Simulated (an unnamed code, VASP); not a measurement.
**Two plane-wave programs on Cd**

```xyz
4
Lattice="3.0299 0.0000 0.0000 -1.5150 2.6240 0.0000 0.0000 0.0000 10.2178" Properties=species:S:1:pos:R:3 pbc="T T T"
Cd    1.5150    0.8747    7.6634
Cd    0.0000    0.0000    5.1089
Cd    0.0000    1.7493    2.5545
Cd    0.0000    0.0000    0.0000
```

Alike in both runs: task single point; functional PBE; k mesh 10 × 10 × 3; occupations fermi-dirac, width 0.05 eV; no spin polarisation.

|  | VASP | unnamed code |
| --- | --- | --- |
| version | VASP 6.6.1 | unnamed code |
| potentials or method | VASP PAW PBE potentials, release 64 (Cd) | unnamed-code PAW |
| plane-wave cutoff (eV) | 520 | 420 |
| valence electrons in the cell | 48 | 80 |

VASP gave:

- gap on the k mesh at the Fermi level (eV): none
- pressure (GPa): 7.3

Task: Estimate the unnamed code's values.

Result: gap on the k mesh at the Fermi level (eV): none; pressure (GPa): 6.9.

A gap of «none» marks a metal or a gap that the smearing closes. The functional is the same, so the differences come from potentials, cutoffs and numerics. VASP's potentials hold 48 valence electrons a cell and the unnamed code's 80, so a difference there can come from the potentials and not from the codes.

Run times:

|  | VASP | unnamed code |
| --- | --- | --- |
| wall time | not given | 1.9 s |
| run on | 1 core | 2 threads |
| processor | Intel Xeon 8259CL | Arm Neoverse V2 |
| launch command | `mpirun -np 1 vasp_std > vasp.out` | `dft run input.yaml --threads 2 --pin off --max-ram 5120MiB --backend cpu --events-out ev --progress --plain --runs-dir out` |

Each run was timed once on a host shared with other jobs, which can slow it. A run may also have computed things that aren't shown. The unnamed code was a development build. These times show the scale of the cost.
